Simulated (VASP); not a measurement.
# H11C2NO4 in VASP: further runs

The runs below take H11C2NO4 through single point, with r2SCAN.

Program: VASP 6.6.1. These are calculated values, not measurements. Logs are shortened: lines on timing, memory, paths and dates and some standing lists are left out, and cuts for length are marked.

## 1. The cell of the first run

The cell holds a disordered packing, 18 atoms: a = 6.106 Å, b = 6.106 Å, c = 6.106 Å, α = 90.00°, β = 90.00°, γ = 90.00°.

## 2. Single point, r2SCAN

POSCAR reads:

```
H11C2NO4
1.0
    6.1064340000      0.0000000000      0.0000000000
    0.0000000000      6.1064340000      0.0000000000
    0.0000000000      0.0000000000      6.1064340000
O H C N
4 11 2 1
Direct
    0.1493015400      0.1527405356      0.5912943626
    0.4350165743      0.7296402450      0.3290463796
    0.1416866210      0.4768413120      1.1023454933
    0.7858105074      0.3839556769      0.5745906694
    0.1870486113      0.2856004012      0.6730278261
   -0.0040776663      0.1792535545      0.5771453519
    0.3661547804      0.8657425922      0.3914887150
    0.3038925828      0.6507398590      0.2893832964
    0.2714022619      0.3851511373      1.1207195558
    0.0034881242      0.3938468835      1.1171823031
    0.6870130751      0.4039018517      0.4547498589
    0.7118884770      0.4381444228      0.7022592891
    0.4130725068      0.8054946635      0.8072960422
    0.6652491454      0.8156806411      0.7135260940
    0.6215411482      0.6988694220      0.9731538898
    0.5777185179      0.8267018034      0.8635809377
    0.6391946593      1.0422940787      0.9570397387
    0.7168340803      1.2008481546      1.0230193268
```

INCAR.step1 reads:

```
PREC = Accurate
ENCUT = 580
ISMEAR = -1
SIGMA = 0.05
LREAL = F
LASPH = T
NELM = 120
NBANDS = 39
GGA = PE
ALGO = Normal
EDIFF = 1E-5
LWAVE = T
LCHARG = F
GGA_COMPAT = F
```

INCAR.step2 reads:

```
PREC = Accurate
ENCUT = 580
EDIFF = 1E-6
ISMEAR = -1
SIGMA = 0.05
LREAL = F
LASPH = T
NELM = 120
ALGO = Normal
ISIF = 2
LWAVE = F
LCHARG = T
METAGGA = R2SCAN
LMIXTAU = T
LELF = T
LVHAR = T
NBANDS = 39
ISTART = 1
GGA_COMPAT = F
```

KPOINTS reads:

```
regular mesh
0
Gamma
  1 1 1
```

Potentials or basis: VASP PAW PBE potentials, release 64 (O, H, C, N).

Run with:

```bash
> cat potpaw_PBE.64/O/POTCAR potpaw_PBE.64/H/POTCAR potpaw_PBE.64/C/POTCAR potpaw_PBE.64/N/POTCAR > POTCAR
> cp INCAR.step1 INCAR
> mpirun -np 1 vasp_gam > vasp.out
> cp INCAR.step2 INCAR
> mpirun -np 1 vasp_gam > vasp.out
```

OUTCAR:

```text
PREC = Accurate
   ENCUT = 580
   EDIFF = 1E-6
   ISMEAR = -1
   LREAL = F
   LASPH = T
   NELM = 120
   ISIF = 2
   METAGGA = R2SCAN
   ISTART = 1

 ion  position               nearest neighbor table
   1  0.149  0.153  0.591-   6 0.95   5 0.98
   2  0.435  0.730  0.329-   8 0.97   7 1.01
   3  0.142  0.477  0.102-   9 0.98  10 0.99
   4  0.786  0.384  0.575-  11 0.96  12 0.96
   5  0.187  0.286  0.673-   1 0.98
   6  0.996  0.179  0.577-   1 0.95
   7  0.366  0.866  0.391-   2 1.01
   8  0.304  0.651  0.289-   2 0.97
   9  0.271  0.385  0.121-   3 0.98
  10  0.003  0.394  0.117-   3 0.99
  11  0.687  0.404  0.455-   4 0.96
  12  0.712  0.438  0.702-   4 0.96
  13  0.413  0.805  0.807-  16 1.07
  14  0.665  0.816  0.714-  16 1.06
  15  0.622  0.699  0.973-  16 1.06
  16  0.578  0.827  0.864-  15 1.06  14 1.06  13 1.07  17 1.48
  17  0.639  0.042  0.957-  18 1.15  16 1.48
  18  0.717  0.201  0.023-  17 1.15

  LATTYP: Found a simple cubic cell.
 ALAT       =     6.1064340000

  Lattice vectors:

 A1 = (   6.1064340000,   0.0000000000,   0.0000000000)
 A2 = (   0.0000000000,   6.1064340000,   0.0000000000)
 A3 = (   0.0000000000,   0.0000000000,   6.1064340000)

Analysis of symmetry for initial positions (statically):
=====================================================================
 Subroutine PRICEL returns:
 Original cell was already a primitive cell.

 Routine SETGRP: Setting up the symmetry group for a
 simple cubic supercell.

 Subroutine GETGRP returns: Found  1 space group operations
 (whereof  1 operations were pure point group operations)
 out of a pool of 48 trial point group operations.

The static configuration has the point symmetry C_1 .

Analysis of symmetry for dynamics (positions and initial velocities):
=====================================================================
 Subroutine PRICEL returns:
 Original cell was already a primitive cell.

 Routine SETGRP: Setting up the symmetry group for a
 simple cubic supercell.

 Subroutine GETGRP returns: Found  1 space group operations
 (whereof  1 operations were pure point group operations)
 out of a pool of 48 trial point group operations.

The dynamic configuration has the point symmetry C_1 .

 Subroutine INISYM returns: Found  1 space group operations
 (whereof  1 operations are pure point group operations),
 and found     1 'primitive' translations

----------------------------------------------------------------------------------------

                                     Primitive cell

  volume of cell :     227.7000

  direct lattice vectors                    reciprocal lattice vectors
     6.106434000  0.000000000  0.000000000     0.163761698  0.000000000  0.000000000
     0.000000000  6.106434000  0.000000000     0.000000000  0.163761698  0.000000000
     0.000000000  0.000000000  6.106434000     0.000000000  0.000000000  0.163761698

  length of vectors
     6.106434000  6.106434000  6.106434000     0.163761698  0.163761698  0.163761698

  position of ions in fractional coordinates (direct lattice)
     0.149301540  0.152740536  0.591294363
     0.435016574  0.729640245  0.329046380
     0.141686621  0.476841312  0.102345493
     0.785810507  0.383955677  0.574590669
     0.187048611  0.285600401  0.673027826
     0.995922334  0.179253555  0.577145352
[... 10 lines left out ...]
     0.639194659  0.042294079  0.957039739
     0.716834080  0.200848155  0.023019327

  ion indices of the primitive-cell ions
   primitive index   ion index
                 1           1
                 2           2
                 3           3
                 4           4
                 5           5
                 6           6
[... 10 lines left out ...]
                17          17
                18          18

----------------------------------------------------------------------------------------

 KPOINTS: regular mesh

Automatic generation of k-mesh.
 Grid dimensions read from file:
 generate k-points for:    1    1    1

 Generating k-lattice:

  Cartesian coordinates                     Fractional coordinates (reciprocal lattice)
     0.163761698  0.000000000  0.000000000     1.000000000  0.000000000  0.000000000
     0.000000000  0.163761698  0.000000000     0.000000000  1.000000000  0.000000000
     0.000000000  0.000000000  0.163761698     0.000000000  0.000000000  1.000000000

  Length of vectors
     0.163761698  0.163761698  0.163761698

  Shift w.r.t. Gamma in fractional coordinates (k-lattice)
     0.000000000  0.000000000  0.000000000

 Subroutine IBZKPT returns following result:
 ===========================================

 Found      1 irreducible k-points:

 Following reciprocal coordinates:
            Coordinates               Weight
  0.000000  0.000000  0.000000      1.000000
   k-points           NKPTS =      1   k-points in BZ     NKDIM =      1   number of bands    NBANDS=     39
   number of dos      NEDOS =    301   number of ions     NIONS =     18
   total plane-waves  NPLWV = 110592
   dimension x,y,z NGX =    48 NGY =   48 NGZ =   48
   dimension x,y,z NGXF=    96 NGYF=   96 NGZF=   96
   ions per type =               4  11   2   1
   NGX,Y,Z   is equivalent  to a cutoff of  13.07, 13.07, 13.07 a.u.
   NGXF,Y,Z  is equivalent  to a cutoff of  26.14, 26.14, 26.14 a.u.
 SYSTEM =  unknown system
   PREC   = accura    normal or accurate (medium, high low for compatibility)
   ISTART =      1    job   : 0-new  1-cont  2-samecut
   ICHARG =      0    charge: 1-file 2-atom 10-const
   ISPIN  =      1    spin polarized calculation?
   LNONCOLLINEAR =      F non collinear calculations
   LSORBIT =      F    spin-orbit coupling
   LASPH  =      T    aspherical Exc in radial PAW
   ENCUT  =  580.0 eV  42.63 Ry    6.53 a.u.  11.99 11.99 11.99*2*pi/ulx,y,z
   NELM   =    120;   NELMIN=  2; NELMDL=  0     # of ELM steps
   EDIFF  = 0.1E-05   stopping-criterion for ELM
   LREAL  =      F    real-space projection
   EDIFFG = 0.1E-04   stopping-criterion for IOM
   NSW    =      0    number of steps for IOM
   IBRION =     -1    ionic relax: 0-MD 1-quasi-New 2-CG
   NFREE  =      0    steps in history (QN), initial steepest desc. (CG)
   ISIF   =      2    stress and relaxation
   ISYM   =      2    0-nonsym 1-usesym 2-fastsym
   POTIM  = 0.5000    time-step for ionic-motion
   TEBEG  =    0.0;   TEEND  =   0.0 temperature during run
   PSTRESS=    0.0 pullay stress
   NELECT =      48.0000    total number of electrons
   NUPDOWN=      -1.0000    fix difference up-down
   EMIN   =  10.00;   EMAX   =-10.00  energy-range for DOS
   EFERMI =   0.00;   METHOD = LEGACY
   ISMEAR =    -1;   SIGMA  =   0.05  broadening in eV -4-tet -1-fermi 0-gaus
   EFERMI_NEDOS =   21; number of points for ismear=-14 and -15
   IALGO  =     38    algorithm
   IMIX   =      4    mixing-type and parameters
     AMIX     =   0.40;   BMIX     =  1.00
     AMIX_MAG =   1.60;   BMIX_MAG =  1.00
  volume/ion in A,a.u.               =      12.65        85.37
  Fermi-wavevector in a.u.,A,eV,Ry     =   0.974318  1.841195 12.915961  0.949296
  Thomas-Fermi vector in A             =   2.104769
   LORBIT       =      0    0 simple, 1 ext, 2 COOP (PROOUT), +10 PAW based schemes
   METAGGA = R2SCAN    functional components
   LHFCALC =     F    Hartree Fock is set to
   AEXX    =    0.0000 exact exchange contribution
   IVDW    =     0    specifies the selected vdW correction
   LEPSILON=     F    determine dielectric tensor
   LRPA    =     F    only Hartree local field effects (RPA)
 non-spin polarized calculation
  energy-cutoff  :      580.00
  volume of cell :      227.70
 maximum number of plane-waves:      3562
 NGX is ok and might be reduce to    48

 number of electron      47.9999997 magnetization

 Free energy of the ion-electron system (eV)
  ---------------------------------------------------
  ext. energy  EPLUGINS =         0.00000000
  ---------------------------------------------------
  free energy    TOTEN  =      -101.51337657 eV

  energy without entropy =     -101.51337657  energy(sigma->0) =     -101.51337657

 E-fermi :  -3.1102     XC(G=0):  -6.4176

 val. band max:       -4.3664605166   @ k =   0.0000   0.0000   0.0000
 cond. band min:       0.9862756436   @ k =   0.0000   0.0000   0.0000
 fundamental gap:      5.3527361602
 Fermi energy:        -3.1102487050

 k-point     1 :       0.0000    0.0000    0.0000
  band No.  band energies     occupation
      1     -24.3242      2.00000
      2     -23.8921      2.00000
      3     -23.3809      2.00000
      4     -23.3606      2.00000
      5     -21.6965      2.00000
      6     -17.4300      2.00000
[... 28 lines left out ...]
     35       6.6983      0.00000
     36       6.8603      0.00000
 [bands above 36 left out]

------------------------ aborting loop because EDIFF is reached ----------------------------------------

  FORCE on cell =-STRESS in cart. coord.  units (eV):
  Direction    XX          YY          ZZ          XY          YZ          ZX
  --------------------------------------------------------------------------------------
  -------------------------------------------------------------------------------------
  Total        0.3225415     -2.7554720      0.8924943     -0.1333094     -1.6904227      0.1556008
  in kB        2.2695158    -19.3884720      6.2799047     -0.9380122    -11.8944096      1.0948624
  external PRESSURE =      -3.6130172 kB  Pullay stress =       0.0000000 kB

 VOLUME and BASIS-vectors are now :
 -----------------------------------------------------------------------------
  energy-cutoff  :      580.00
  volume of cell :      227.70
      direct lattice vectors                 reciprocal lattice vectors
     6.106434000  0.000000000  0.000000000     0.163761698  0.000000000  0.000000000
     0.000000000  6.106434000  0.000000000     0.000000000  0.163761698  0.000000000
     0.000000000  0.000000000  6.106434000     0.000000000  0.000000000  0.163761698

 POSITION                                       TOTAL-FORCE (eV/Angst)
 -----------------------------------------------------------------------------------
      0.91170      0.93270      3.61070         1.288392      0.274750      0.572223
      2.65640      4.45550      2.00930        -0.784363      1.700788      1.142151
      0.86520      2.91180      0.62497        -0.151479     -0.026046     -0.091743
      4.79850      2.34460      3.50870         0.120962     -0.025647     -0.039798
      1.14220      1.74400      4.10980         0.158617     -0.595082     -0.305694
      6.08153      1.09460      3.52430        -0.969132      0.049700     -0.298821
[... 10 lines left out ...]
      3.90320      0.25827      5.84410        -0.714021     -2.124812     -0.771549
      4.37730      1.22647      0.14057         0.130718      0.955476      0.660779
 -----------------------------------------------------------------------------------
    total drift:                                0.000380      0.001108      0.000885

  FREE ENERGIE OF THE ION-ELECTRON SYSTEM (eV)
  ---------------------------------------------------
  free  energy   TOTEN  =      -101.5133765729 eV

  energy  without entropy=     -101.5133765729  energy(sigma->0) =     -101.51337657
```

Run time: 2.3 min. Hardware: 1 thread of Intel Xeon 8481C, shared host; peak memory 0.33 GiB.

What came out:

* Free energy: -101.5134 eV
* Pressure: -0.4 GPa
* Largest force: 2.371 eV/Å

Forces on the atoms (eV/Å):
```
O    1.288  0.275  0.572
O   -0.784  1.701  1.142
O   -0.151 -0.026 -0.092
O    0.121 -0.026 -0.040
H    0.159 -0.595 -0.306
H   -0.969  0.050 -0.299
H    0.910 -1.158 -0.481
H   -0.387 -0.374 -0.391
H   -0.965 -0.274 -0.058
H    1.094 -0.043 -0.032
H   -0.327  0.267 -0.381
H   -0.092 -0.081  0.192
H   -0.993  0.402  0.449
H    0.975 -0.147 -0.820
H    0.306 -0.672  0.726
C    0.399  1.870 -0.071
C   -0.714 -2.125 -0.772
N    0.131  0.955  0.661
```

Levels at points of the mesh, in eV from the Fermi level:
| k point | band 21 | band 22 | band 23 | band 24 | band 25 | band 26 | band 27 | band 28 |
| --- | --- | --- | --- | --- | --- | --- | --- | --- |
| (0.00, 0.00, 0.00) | -2.06 | -1.98 | -1.46 | -1.26 | 4.10 | 5.42 | 5.64 | 7.38 |

Caveat: the k points lie up to 1.03 Å⁻¹ apart, too coarse for converged energies, forces and pressures; the PAW data sets were made with another functional, which shifts forces and pressure a little.

(Continued in part 2 of 2.)
